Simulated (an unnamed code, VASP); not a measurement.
# Two plane-wave programs on Al5GaN6

```
Al Ga N
1.0
     2.36312   -7.08935    0.00000
     2.36312    7.08935    0.00000
     0.00000    0.00000    4.72624
Al Ga N
5 1 6
Cartesian
  2.3631 2.3631 0.0000
  2.3631 -4.7262 2.3631
  2.3631 -2.3631 0.0000
  2.3631 4.7262 2.3631
  0.0000 0.0000 0.0000
  2.3631 0.0000 2.3631
  2.3631 -2.3631 2.3631
  2.3631 4.7262 0.0000
  0.0000 0.0000 2.3631
  2.3631 0.0000 0.0000
  2.3631 2.3631 2.3631
  2.3631 -4.7262 0.0000
```

Alike in both runs: task single point; functional PBE; k mesh 4 × 4 × 4; occupations gaussian, width 0.1 eV; no spin polarisation.

```csv
,VASP,unnamed code
version,VASP 6.6.1,unnamed code
potentials or method,"VASP PAW PBE potentials, release 64 (Al, Ga_d, N)","scalar-relativistic, plane waves, PAW"
plane-wave cutoff (eV),520,420
valence electrons in the cell,58,58
```

The unnamed code gave:

* gap on the k mesh at the Fermi level (eV): none
* rms of the force components (eV/Å): 0.094

Which values does VASP return?

gap on the k mesh at the Fermi level (eV): none; rms of the force components (eV/Å): 0.096.

Atom by atom the forces differ by 0.002 eV/Å (rms over components). A gap of «none» marks a metal or a gap that the smearing closes.

Run times:

|  | VASP | unnamed code |
| --- | --- | --- |
| wall time | not given | 8.4 s |
| run on | 1 core | 1 thread |
| processor | AMD EPYC 9R45 (Zen 5) | Arm Neoverse V1 |
| launch command | `mpirun -np 1 vasp_std > vasp.out` | `dft run input.yaml --threads 1 --pin off --max-ram 2560MiB --backend cpu --events-out ev --progress --plain --runs-dir out` |

Each run was timed once on a shared host, so it is rough. A run may also have computed things that aren't shown. The unnamed code was a development build. These times show the scale of the cost.
